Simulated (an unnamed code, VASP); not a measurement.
## Two plane-wave programs on AlB3As4

File INCAR:

```
ALGO     = Normal         # electronic algorithm
EDIFF    = 1E-6           # SCF threshold, eV
ENCUT    = 560            # plane-wave cutoff, eV
GGA      = PE             # functional
GGA_COMPAT= False        
ISIF     = 2              # what is computed and relaxed
ISMEAR   = -1             # smearing method
LASPH    = True           # aspherical terms in the spheres
LCHARG   = False          # write CHGCAR
LREAL    = False          # projectors in reciprocal space
LWAVE    = False          # write WAVECAR
NBANDS   = 46             # bands
NELM     = 120            # most SCF steps
PREC     = Accurate       # precision mode
SIGMA    = 0.02           # smearing width, eV
```

The input KPOINTS:

```
k-points
0
Gamma
  8 4 4
```

File POSCAR:

```
AlB3As4
1.0
    3.5309733192      0.0000000000      0.0000000000
    0.0000000000      3.5735555867      5.0833270768
    0.0000000000     -3.5735555867      5.0833270768
B Al As
3 1 4
Direct
    0.0000000000     -0.0029240292     -0.0029240292
    0.5000000000     -0.0037924454      0.5053134359
    0.5000000000      0.5053134359     -0.0037924454
    0.0000000000      0.4990849900      0.4990849900
    0.5000000000      0.1236615458      0.1236615458
    0.0000000000      0.1000402163      0.6339851791
    0.0000000000      0.6339851791      0.1000402163
    0.5000000000      0.6446311074      0.6446311074
```

Input for the unnamed code:

```yaml
crystal:
  lattice:
    - [3.5309733192, 0.0, 0.0]
    - [0.0, 3.5735555867, 5.0833270768]
    - [0.0, -3.5735555867, 5.0833270768]
  atoms:
    - { symbol: B, position: [0.0, -0.0029240292, -0.0029240292] }
    - { symbol: B, position: [0.5, -0.0037924454, 0.5053134359] }
    - { symbol: B, position: [0.5, 0.5053134359, -0.0037924454] }
    - { symbol: Al, position: [0.0, 0.49908499, 0.49908499] }
    - { symbol: As, position: [0.5, 0.1236615458, 0.1236615458] }
    - { symbol: As, position: [0.0, 0.1000402163, 0.6339851791] }
    - { symbol: As, position: [0.0, 0.6339851791, 0.1000402163] }
    - { symbol: As, position: [0.5, 0.6446311074, 0.6446311074] }
kpoints:
  mp_grid: { grid: [8, 4, 4] }
  band_path:
    path:
      - [[0.0, 0.0, 0.0], [0.0, 0.5, 0.5], [0.0, 0.6264493644728, 0.3735506355272]]
      - [[0.0, 0.3735506355272, -0.3735506355272], [0.0, 0.0, 0.0], [0.5, 0.0, 0.0], [0.5, 0.3735506355272, -0.3735506355272]]
      - [[0.5, 0.6264493644728, 0.3735506355272], [0.5, 0.5, 0.5], [0.0, 0.5, 0.5]]
      - [[0.0, 0.0, 0.0], [0.0, 0.5, -1.813491388478e-17], [0.5, 0.5, -1.813491388478e-17], [0.5, 0.0, 0.0], [0.5, 0.5, 0.5]]
    npoints: 10
hamiltonian:
  xc: pbe
scf:
  occupations: { method: fermi_dirac, width: 0.02 }
  n_extra_bands: 6
output:
  forces: true
  stress: true
  eigenvalues: true
  write_density: true
  write_potential: true
  elf: true
  volumetric_format: npy
```

Alike in both runs: task single point; functional PBE; k mesh 8 × 4 × 4; occupations fermi-dirac, width 0.02 eV; no spin polarisation.

```csv
,VASP,unnamed code
version,VASP 6.6.1,unnamed code
potentials or method,"VASP PAW PBE potentials, release 64 (B, Al, As_d)","plane waves, PAW"
plane-wave cutoff (eV),560,420
valence electrons in the cell,72,72
```

```tsv
	VASP	unnamed code	unnamed code less VASP
pressure (GPa)	1.8	1.9	+0.09
traceless stress, the component that is largest in VASP (GPa)	-0.14	-0.15	-0.012
rms of the force components (eV/Å)	0.053	0.057	+0.0036
```

Atom by atom the forces differ by 0.004 eV/Å (rms over components). The functional is the same, so the differences come from potentials, cutoffs and numerics.

Cost of the runs:

- unnamed code: 7.5 s of wall time on 4 threads of an Intel Xeon Platinum 8375C (Ice Lake), started by `dft run input.yaml --threads 4 --pin off --max-ram 6451MiB --backend cpu --events-out ev --progress --plain --runs-dir out`.

Each run was timed once on a shared host, so it is rough. A run may also have computed things that aren't shown. The unnamed code was a development build.
